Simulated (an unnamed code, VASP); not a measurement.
**Cs2Ta in VASP and in the unnamed code**

```xyz
6
Lattice="0.0000 4.8987 4.8987 4.8987 0.0000 4.8987 4.8987 4.8987 0.0000" Properties=species:S:1:pos:R:3 pbc="T T T"
Cs    6.1234    6.1234    6.1234
Cs    6.1234    3.6740    3.6740
Cs    3.6740    3.6740    6.1234
Cs    3.6740    6.1234    3.6740
Ta    0.0000    0.0000    0.0000
Ta    2.4494    2.4494    2.4494
```

Alike in both runs: functional PBE; k mesh 8 × 8 × 8; occupations gaussian, width 0.1 eV; no spin polarisation.

The unnamed code relaxed the structure, and its values are those at the end. VASP's run is a single point on that final structure, the one shown.

|  | VASP | unnamed code |
| --- | --- | --- |
| version | VASP 6.6.1 | unnamed code |
| potentials or method | VASP PAW PBE potentials, release 64 (Cs_sv, Ta_pv) | scalar-relativistic, plane waves, PAW |
| plane-wave cutoff (eV) | 520 | 420 |
| valence electrons in the cell | 58 | 62 |

The unnamed code gave:

| Item | Value |
| --- | --- |
| gap on the k mesh at the Fermi level (eV) | none |
| pressure (GPa) | 0.0 |

Question: Estimate VASP's values.

Answer: gap on the k mesh at the Fermi level (eV): none; pressure (GPa): 0.2.

A gap of «none» marks a metal or a gap that the smearing closes. VASP's potentials hold 58 valence electrons a cell and the unnamed code's 62, so a difference there can come from the potentials and not from the codes.

Spin-orbit coupling is off throughout.

Run times:

|  | VASP | unnamed code |
| --- | --- | --- |
| wall time | not given | 48 s |
| run on | 1 core | 1 thread |
| processor | Intel Xeon 8259CL | Arm Neoverse V1 |
| launch command | `mpirun -np 1 vasp_std > vasp.out` | `dft run input.yaml --threads 1 --pin off --max-ram 2560MiB --backend cpu --events-out ev --progress --plain --runs-dir out` |

Each time is that of a single run on a shared host, so it is rough. The unnamed code's time covers its whole relaxation, of 2 steps. The unnamed code was a development build.
